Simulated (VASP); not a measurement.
## Tl: single point with LDA

Crystal: Tl.

```
Tl
1.0
    -1.87954    1.87954    1.87954
     1.87954   -1.87954    1.87954
     1.87954    1.87954   -1.87954
Tl
1
Cartesian
  0.0000 0.0000 0.0000
```

This isn't the form of Tl at room conditions, which is hcp.

```
Program                : VASP 6.6.1
Task                   : single point
Functional             : LDA
Potentials or basis    : VASP PAW LDA potentials, release 64 (Tl_d)
Cutoff                 : 520 eV
k mesh                 : 14 × 14 × 14
Occupations            : fermi-dirac, width 0.05 eV
Spin                   : no spin polarisation
Dipole correction      : no
Further INCAR settings : ALGO = Normal; EDIFF = 1e-06; NBANDS = 12
```

| Item | Value |
| --- | --- |
| Pressure | 1.3 GPa |
| Band gap on the k mesh | zero (an odd number of electrons rules out a gap without spin polarisation) |

Levels at points of the mesh, in eV from the Fermi level:
```
           k point  band 3  band 4  band 5  band 6  band 7  band 8  band 9  band 10
(0.00, 0.00, 0.00)  -11.74  -11.22  -11.22  -10.58   11.60   11.60   11.60    12.53
(0.50, 0.00, 0.00)  -11.25  -11.21  -10.87   -4.95   -3.04    6.11    7.40    10.82
(0.50, 0.50, 0.50)  -10.95  -10.95  -10.95   -1.13    1.40    1.40    1.40     6.87
```

Run time: 11 s on 1 thread of AMD EPYC 9R45 96-Core Processor (Zen 5) (shared host), peak memory 0.12 GiB.

Caveat: spin-orbit coupling is left out, which moves the levels of the heavy elements.
